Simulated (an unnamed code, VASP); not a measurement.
## Sc2As: VASP beside the unnamed code

```
Sc As
1.0
     7.34731    0.00000    0.00000
    -3.67365    6.36296    0.00000
     0.00000    0.00000    3.86338
Sc As
6 3
Direct
  0.25995 0.00000 0.00000
  0.74005 0.74005 0.00000
  0.00000 0.25995 0.00000
  0.59814 0.00000 0.50000
  0.40186 0.40186 0.50000
  0.00000 0.59814 0.50000
  0.33333 0.66667 0.00000
  0.66667 0.33333 0.00000
  0.00000 0.00000 0.50000
```

Alike in both runs: functional PBE; k mesh 6 × 6 × 10; occupations gaussian, width 0.1 eV; no spin polarisation.

The unnamed code relaxed the structure, and its values are those at the end. VASP's run is a single point on that final structure, the one shown.

|  | VASP | unnamed code |
| --- | --- | --- |
| version | VASP 6.6.1 | unnamed code |
| potentials or method | VASP PAW PBE potentials, release 64 (Sc_sv, As), cutoff 500 eV | scalar-relativistic, plane waves, PAW |
| valence electrons in the cell | 81 | 111 |

```csv
,VASP,unnamed code,unnamed code less VASP
gap on the k mesh at the Fermi level (eV),none,none,-
pressure (GPa),0.2,0.0,-0.22
```

A gap of «none» marks a metal or a gap that the smearing closes. VASP's potentials hold 81 valence electrons a cell and the unnamed code's 111, so a difference there can come from the potentials and not from the codes.

Time and hardware:

|  | VASP | unnamed code |
| --- | --- | --- |
| wall time | not given | 7.2 min |
| run on | 1 core | 1 thread |
| processor | Intel Xeon 8259CL | AMD EPYC 7R43 (Zen 3) |
| launch command | `mpirun -np 1 vasp_std > vasp.out` | `dft run input.yaml --threads 1 --pin off --max-ram 2560MiB --backend cpu --events-out ev --progress --plain --runs-dir out` |

Each run was timed once on a host shared with other jobs, which can slow it. The unnamed code's time covers its whole relaxation, of 4 steps. The unnamed code was a development build. These times show the scale of the cost.
